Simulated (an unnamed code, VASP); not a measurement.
**One calculation of Na2IBr, two programs**

```
CELL_PARAMETERS angstrom
2.20000 1.27017 7.18106
-2.20000 1.27017 7.18106
0.00000 -2.54034 7.18106
ATOMIC_POSITIONS crystal
Br 0.00000 0.00000 0.00000
I 0.50000 0.50000 0.50000
Na 0.25590 0.25590 0.25590
Na 0.74410 0.74410 0.74410
```

Alike in both runs: task single point; functional PBE; k mesh 6 × 6 × 6; no spin polarisation.

```csv
,VASP,unnamed code
version,VASP 6.6.1,unnamed code
potentials or method,"VASP PAW PBE potentials, release 64 (Br, I, Na_pv)","plane waves, PAW"
plane-wave cutoff (eV),520,420
occupations,"gaussian, width 0.01 eV",fixed
valence electrons in the cell,28,42
```

The unnamed code gave:

* gap on the k mesh at the Fermi level (eV): 3.34
* pressure (GPa): 0.6
* rms of the force components (eV/Å): 0.004

**Question.** Which values does VASP return?

**Answer.** gap on the k mesh at the Fermi level (eV): 3.34; pressure (GPa): 0.6; rms of the force components (eV/Å): 0.005.

Atom by atom the forces differ by 0.000 eV/Å (rms over components). VASP's potentials hold 28 valence electrons a cell and the unnamed code's 42, so a difference there can come from the potentials and not from the codes.

Neither program's run includes spin-orbit coupling.

Run times:

|  | VASP | unnamed code |
| --- | --- | --- |
| wall time | not given | 7.3 s |
| run on | 1 core | 2 threads |
| processor | Intel Xeon 6975P-C (Granite Rapids) | Arm Neoverse V2 |
| launch command | `mpirun -np 1 vasp_std > vasp.out` | `dft run input.yaml --threads 2 --pin off --max-ram 2764MiB --backend cpu --events-out ev --progress --plain --runs-dir out` |

Each run was timed once on a host shared with other jobs, which can slow it. A run may also have computed things that aren't shown. The unnamed code was a development build. These times show the scale of the cost.
